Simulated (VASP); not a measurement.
# Sc2CS2 in VASP: single point with PBE

Aim: the single point of Sc2CS2 with PBE.

Program: VASP 6.6.1. These are calculated values, not measurements. Logs are shortened: lines on timing, memory, paths and dates and some standing lists are left out, and cuts for length are marked.

### Step 1. The cell of the first run

The typed cell holds 5 atoms: a = 3.379 Å, b = 3.379 Å, c = 8.834 Å, α = 90.00°, β = 90.00°, γ = 120.00°.

### Step 2. Single point, PBE

The input, INCAR:

```
PREC = Accurate
ENCUT = 600
EDIFF = 1E-6
ISMEAR = 1
SIGMA = 0.0364
LREAL = F
LASPH = T
NELM = 120
ALGO = Normal
ISIF = 2
LWAVE = F
LCHARG = T
GGA = PE
LELF = T
LVHAR = T
NBANDS = 27
GGA_COMPAT = F
```

The input, KPOINTS:

```
regular mesh
0
Gamma
  9 9 3
```

The input, POSCAR:

```
Sc2CS2
1.0
    3.3786780000      0.0000000000      0.0000000000
   -1.6893390000      2.9260240000      0.0000000000
    0.0000000000      0.0000000000      8.8337590000
Sc S C
2 2 1
Direct
    0.3333000000      0.6667000000      0.1410000000
    0.6667000000      0.3333000000      0.8590000000
    0.3333000000      0.6667000000      0.6670000000
    0.6667000000      0.3333000000      0.3330000000
    0.0000000000      0.0000000000      0.0000000000
```

Potentials or basis: VASP PAW PBE potentials, release 64 (Sc_sv, S, C).

The run is started by

```sh
$ cat potpaw_PBE.64/Sc_sv/POTCAR potpaw_PBE.64/S/POTCAR potpaw_PBE.64/C/POTCAR > POTCAR
$ mpirun -np 1 vasp_std > vasp.out
```

OUTCAR:

```text
PREC = Accurate
   ENCUT = 600
   EDIFF = 1E-6
   ISMEAR = 1
   LREAL = F
   LASPH = T
   NELM = 120
   ISIF = 2
   GGA = PE

 ion  position               nearest neighbor table
   1  0.333  0.667  0.141-   5 2.31   5 2.31   5 2.31   4 2.58   4 2.58   4 2.59   2 3.16   2 3.16
                             2 3.16
   2  0.667  0.333  0.859-   5 2.31   5 2.31   5 2.31   3 2.58   3 2.58   3 2.59   1 3.16   1 3.16
                             1 3.16
   3  0.333  0.667  0.667-   2 2.58   2 2.58   2 2.59
   4  0.667  0.333  0.333-   1 2.58   1 2.58   1 2.59
   5  0.000  0.000  0.000-   1 2.31   2 2.31   2 2.31   1 2.31   2 2.31   1 2.31

  LATTYP: Found a hexagonal cell.
 ALAT       =     3.3786780000
 C/A-ratio  =     2.6145607838

  Lattice vectors:

 A1 = (   3.3786780000,   0.0000000000,   0.0000000000)
 A2 = (  -1.6893390000,   2.9260240000,   0.0000000000)
 A3 = (   0.0000000000,   0.0000000000,   8.8337590000)

Analysis of symmetry for initial positions (statically):
=====================================================================
 Subroutine PRICEL returns:
 Original cell was already a primitive cell.

 Routine SETGRP: Setting up the symmetry group for a
 hexagonal supercell.

 Subroutine GETGRP returns: Found  4 space group operations
 (whereof  4 operations were pure point group operations)
 out of a pool of 24 trial point group operations.

The static configuration has the point symmetry C_2h.

Analysis of symmetry for dynamics (positions and initial velocities):
=====================================================================
 Subroutine PRICEL returns:
 Original cell was already a primitive cell.

 Routine SETGRP: Setting up the symmetry group for a
 hexagonal supercell.

 Subroutine GETGRP returns: Found  4 space group operations
 (whereof  4 operations were pure point group operations)
 out of a pool of 24 trial point group operations.

The dynamic configuration has the point symmetry C_2h.

 Subroutine INISYM returns: Found  4 space group operations
 (whereof  4 operations are pure point group operations),
 and found     1 'primitive' translations

----------------------------------------------------------------------------------------

                                     Primitive cell

  volume of cell :      87.3314

  direct lattice vectors                    reciprocal lattice vectors
     3.378678000  0.000000000  0.000000000     0.295973751  0.170880348  0.000000000
[... 88 lines left out ...]
   LSORBIT =      F    spin-orbit coupling
   LASPH  =      T    aspherical Exc in radial PAW
   ENCUT  =  600.0 eV  44.10 Ry    6.64 a.u.   6.75  6.75 17.64*2*pi/ulx,y,z
   NELM   =    120;   NELMIN=  2; NELMDL= -5     # of ELM steps
   EDIFF  = 0.1E-05   stopping-criterion for ELM
   LREAL  =      F    real-space projection
   EDIFFG = 0.1E-04   stopping-criterion for IOM
   NSW    =      0    number of steps for IOM
   IBRION =     -1    ionic relax: 0-MD 1-quasi-New 2-CG
   NFREE  =      0    steps in history (QN), initial steepest desc. (CG)
   ISIF   =      2    stress and relaxation
   ISYM   =      2    0-nonsym 1-usesym 2-fastsym
   POTIM  = 0.5000    time-step for ionic-motion
   TEBEG  =    0.0;   TEEND  =   0.0 temperature during run
   PSTRESS=    0.0 pullay stress
   NELECT =      38.0000    total number of electrons
   NUPDOWN=      -1.0000    fix difference up-down
   EMIN   =  10.00;   EMAX   =-10.00  energy-range for DOS
   EFERMI =   0.00;   METHOD = LEGACY
   ISMEAR =     1;   SIGMA  =   0.04  broadening in eV -4-tet -1-fermi 0-gaus
   EFERMI_NEDOS =   21; number of points for ismear=-14 and -15
   IALGO  =     38    algorithm
   IMIX   =      4    mixing-type and parameters
     AMIX     =   0.40;   BMIX     =  1.00
     AMIX_MAG =   1.60;   BMIX_MAG =  1.00
  volume/ion in A,a.u.               =      17.47       117.87
  Fermi-wavevector in a.u.,A,eV,Ry     =   1.240545  2.344291 20.938721  1.538953
  Thomas-Fermi vector in A             =   2.374981
   LORBIT       =      0    0 simple, 1 ext, 2 COOP (PROOUT), +10 PAW based schemes
   GGA     = PE    functional components
   LHFCALC =     F    Hartree Fock is set to
   AEXX    =    0.0000 exact exchange contribution
   IVDW    =     0    specifies the selected vdW correction
   LEPSILON=     F    determine dielectric tensor
   LRPA    =     F    only Hartree local field effects (RPA)
 non-spin polarized calculation
 Methfessel and Paxton  Order N= 1 SIGMA  =   0.04
  energy-cutoff  :      600.00
  volume of cell :       87.33
 maximum number of plane-waves:      2939
   NGX = 13   NGY = 13   NGZ = 35

 number of electron      38.0000005 magnetization

 Free energy of the ion-electron system (eV)
  ---------------------------------------------------
  ext. energy  EPLUGINS =         0.00000000
  ---------------------------------------------------
  free energy    TOTEN  =       -33.44967333 eV

  energy without entropy =      -33.44925744  energy(sigma->0) =      -33.44953470

 E-fermi :   3.3788     XC(G=0): -10.2720

 val. band max:        3.3567220225   @ k =  -0.3333   0.2222   0.0000
 cond. band min:       3.3826555909   @ k =  -0.2222  -0.1111   0.3333
 fundamental gap:      0.0259335685
 Fermi energy:         3.3787987074

 k-point     1 :       0.0000    0.0000    0.0000
  band No.  band energies     occupation
      1     -44.3423      2.00000
      2     -44.2939      2.00000
      3     -23.1802      2.00000
      4     -22.8894      2.00000
      5     -22.8821      2.00000
      6     -22.8820      2.00000
[... 709 lines left out ...]
     26       8.8221      0.00000
     27       9.3769      0.00000

 [... further k-points ...]
[... 5 lines left out ...]
  --------------------------------------------------------------------------------------
  -------------------------------------------------------------------------------------
  Total        0.9282918      0.9300711      2.1399298      0.0015393      0.0000438     -0.0000758
  in kB       17.0304001     17.0630438     39.2590587      0.0282398      0.0008027     -0.0013907
  external PRESSURE =      24.4508342 kB  Pullay stress =       0.0000000 kB

 VOLUME and BASIS-vectors are now :
 -----------------------------------------------------------------------------
  energy-cutoff  :      600.00
  volume of cell :       87.33
      direct lattice vectors                 reciprocal lattice vectors
     3.378678000  0.000000000  0.000000000     0.295973751  0.170880348  0.000000000
    -1.689339000  2.926024000  0.000000000     0.000000000  0.341760696  0.000000000
     0.000000000  0.000000000  8.833759000     0.000000000  0.000000000  0.113202092

 POSITION                                       TOTAL-FORCE (eV/Angst)
 -----------------------------------------------------------------------------------
     -0.00017      1.95078      1.24556         0.001572     -0.000908      1.221520
      1.68951      0.97524      7.58820        -0.001572      0.000908     -1.221520
     -0.00017      1.95078      5.89212         0.000652     -0.000376      0.313852
      1.68951      0.97524      2.94164        -0.000652      0.000376     -0.313852
      0.00000      0.00000      0.00000         0.000000      0.000000      0.000000
 -----------------------------------------------------------------------------------
    total drift:                                0.000000      0.000000      0.000000

  FREE ENERGIE OF THE ION-ELECTRON SYSTEM (eV)
  ---------------------------------------------------
  free  energy   TOTEN  =       -33.4496733264 eV

  energy  without entropy=      -33.4492574389  energy(sigma->0) =      -33.44953470
```

OSZICAR:

```text
N       E                     dE             d eps       ncg     rms          rms(c)
DAV:   1     0.555046503349E+03    0.55505E+03   -0.19297E+04  3780   0.160E+03
DAV:   2     0.286845023776E+02   -0.52636E+03   -0.51754E+03  4268   0.527E+02
DAV:   3    -0.368062301865E+02   -0.65491E+02   -0.63563E+02  6244   0.182E+02
DAV:   4    -0.402837429763E+02   -0.34775E+01   -0.34039E+01  6149   0.388E+01
DAV:   5    -0.403455314307E+02   -0.61788E-01   -0.61756E-01  6400   0.608E+00    0.184E+01
DAV:   6    -0.346867941209E+02    0.56587E+01   -0.40862E+01  6408   0.417E+01    0.858E+00
DAV:   7    -0.338720095171E+02    0.81478E+00   -0.14097E+01  6000   0.192E+01    0.577E+00
DAV:   8    -0.334936474408E+02    0.37836E+00   -0.10702E+00  6368   0.745E+00    0.330E+00
DAV:   9    -0.334894709298E+02    0.41765E-02   -0.62818E-01  6328   0.417E+00    0.120E+00
DAV:  10    -0.334524737455E+02    0.36997E-01   -0.32736E-01  6352   0.303E+00    0.562E-01
DAV:  11    -0.334512962032E+02    0.11775E-02   -0.39387E-02  6480   0.122E+00    0.367E-01
DAV:  12    -0.334504025093E+02    0.89369E-03   -0.44759E-03  5592   0.456E-01    0.195E-01
DAV:  13    -0.334498201866E+02    0.58232E-03   -0.16287E-03  6280   0.204E-01    0.857E-02
DAV:  14    -0.334496765383E+02    0.14365E-03   -0.35937E-04  6944   0.105E-01    0.352E-02
DAV:  15    -0.334496836434E+02   -0.71051E-05   -0.40723E-05  4848   0.379E-02    0.210E-02
DAV:  16    -0.334496732400E+02    0.10403E-04   -0.54036E-05  5856   0.395E-02    0.502E-03
DAV:  17    -0.334496733264E+02   -0.86425E-07   -0.59584E-06  4248   0.206E-02
   1 F= -.33449673E+02 E0= -.33449535E+02  d E =-.415888E-03
```

stdout:

```text
POSCAR found type information on POSCAR ScS C
 POSCAR found :  3 types and       5 ions
 scaLAPACK will be used
 LDA part: xc-table for (Slater+PW92), standard interpolation
 POSCAR, INCAR and KPOINTS ok, starting setup
 FFT: planning ... GRIDC
 FFT: planning ... GRID_SOFT
 FFT: planning ... GRID
 WAVECAR not read
 entering main loop
```

Run time: 6.1 min. Hardware: 1 thread of Intel Xeon 8481C, shared host; peak memory 0.35 GiB.

Results:

| Quantity | Value |
| --- | --- |
| Free energy | -33.4497 eV |
| Pressure | 2.4 GPa |
| Largest force | 1.222 eV/Å |
| Band gap on the k mesh | zero (bands 19 and 20 overlap by 1.94 eV) |

Forces in eV/Å, atoms in the order of the input:
```
Sc   0.002 -0.001  1.222
Sc  -0.002  0.001 -1.222
S    0.001  0.000  0.314
S   -0.001  0.000 -0.314
C    0.000  0.000  0.000
```

Caveat: forces of over 1 eV/Å act on the atoms, so gaps and moduli don't describe the material at rest.

The gap in the log of VASP goes by the Fermi energy; the results here count the filled bands.